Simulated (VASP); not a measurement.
The system is Na.

```
Na
1.0
     3.76700    0.00000    0.00000
    -1.88350    3.26232    0.00000
     0.00000    0.00000    6.15400
Na
2
Direct
  0.33333 0.66667 0.25000
  0.66667 0.33333 0.75000
```

This isn't the form of Na at room conditions, which is bcc.

| Quantity | Value |
| --- | --- |
| Program | VASP 6.6.1 |
| Task | relaxation of cell and atoms |
| Functional | BLYP |
| Dispersion | D3(BJ) |
| Potentials or basis | VASP PAW PBE potentials, release 64 (Na_pv) |
| Cutoff | 500 eV |
| k mesh | 9 × 9 × 5 |
| Occupations | methfessel-paxton, width 0.15 eV |
| Spin | no spin polarisation |

At the start: pressure -1.6 GPa; volume 37.81 Å³/atom.

How do energy, volume and symmetry change on relaxing?

Over 8 steps the energy falls by 47.5 meV/atom and the volume is 30.00 Å³/atom (-20.7 %); space group P6_3/mmc (No. 194, to 0.1 Å) before and after.

The path:
```tsv
step	energy change (eV)	largest force (eV/Å)	pressure (GPa)	volume (Å³)
1	0.0000	0.0000	-1.57	75.63
2	-0.0373	0.0000	-1.36	71.63
3	-0.0946	0.0000	-0.08	60.48
4	-0.0948	0.0000	0.02	59.77
5	-0.0947	0.0000	0.09	59.48
6	-0.0949	0.0000	0.03	59.72
7	-0.0950	0.0000	0.02	59.82
8	-0.0950	0.0000	-0.02	60.01
```

Final structure:
```yaml
crystal:
  lattice:
    - [3.44038, 0.00000, 0.00000]
    - [-1.72019, 2.97946, 0.00000]
    - [0.00000, 0.00000, 5.85389]
  atoms:
    - { symbol: Na, position: [0.33333, 0.66667, 0.25000] }
    - { symbol: Na, position: [0.66667, 0.33333, 0.75000] }
```

Caveat: the volume moved by over 15 % at a fixed basis, so the end points are rough; the PAW data sets were made with another functional, which shifts forces and pressure a little.

The BLYP+D3(BJ) cell relaxation behind this (2 atoms in its input) took 2.4 min of wall time on one MPI rank of Intel Xeon 8481C. Command: `mpirun -np 1 vasp_std > vasp.out`. The host was shared with other jobs, which can slow a run.
